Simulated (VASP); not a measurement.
Al3N:

```
Al N
1.0
     3.01490    0.00000    0.00000
     0.00000    3.01490    0.00000
     0.00000    0.00000    7.87344
Al N
3 1
Direct
  0.50000 0.50000 0.76545
  0.00000 0.00000 0.50000
  0.50000 0.50000 0.23455
  0.00000 0.00000 0.00000
```

The cell was generated, and may not be a known phase.

| Item | Value |
| --- | --- |
| Program | VASP 6.6.1 |
| Task | relaxation of cell and atoms |
| Functional | PBE |
| Potentials or basis | VASP PAW PBE potentials, release 64 (Al, N) |
| Cutoff | 600 eV |
| k mesh | 6 × 6 × 3 |
| Occupations | gaussian, width 0.2 eV |
| Spin | no spin polarisation |

At the start: pressure -16.8 GPa; volume 17.89 Å³/atom.

Problem. How do energy, volume and symmetry change on relaxing?

Solution. Over 8 steps the energy falls by 762.1 meV/atom and the volume is 12.44 Å³/atom (-30.5 %); space group P4/mmm (No. 123, to 0.1 Å) before and after.

Step by step:
```csv
step,energy change (eV),largest force (eV/Å),pressure (GPa),volume (Å³)
1,0.0000,1.5940,-16.78,71.57
2,-2.0110,2.8637,-6.46,53.80
3,-2.2783,3.3882,6.35,47.75
4,-2.5809,1.6648,18.63,44.51
5,-2.8146,0.9103,11.58,45.66
6,-3.0352,0.0307,-2.59,51.02
7,-3.0402,0.1170,-1.11,50.22
8,-3.0484,0.0170,0.08,49.76
```

Final structure:
```yaml
crystal:
  lattice:
    - [2.75115, 0.00000, 0.00000]
    - [0.00000, 2.75115, 0.00000]
    - [0.00000, 0.00000, 6.57480]
  atoms:
    - { symbol: Al, position: [0.50000, 0.50000, 0.81010] }
    - { symbol: Al, position: [0.00000, 0.00000, 0.50000] }
    - { symbol: Al, position: [0.50000, 0.50000, 0.18990] }
    - { symbol: N, position: [0.00000, 0.00000, 0.00000] }
```

Caveat: the volume moved by over 15 % at a fixed basis, so the end points are rough; the highest band is partly filled, so the run has too few bands.

Cost: the PBE cell relaxation behind this (4 atoms in its input) took 73 s of wall time on one MPI rank of Intel Xeon 8481C. The command was `mpirun -np 1 vasp_std > vasp.out`. The host was shared with other jobs, which can slow a run.
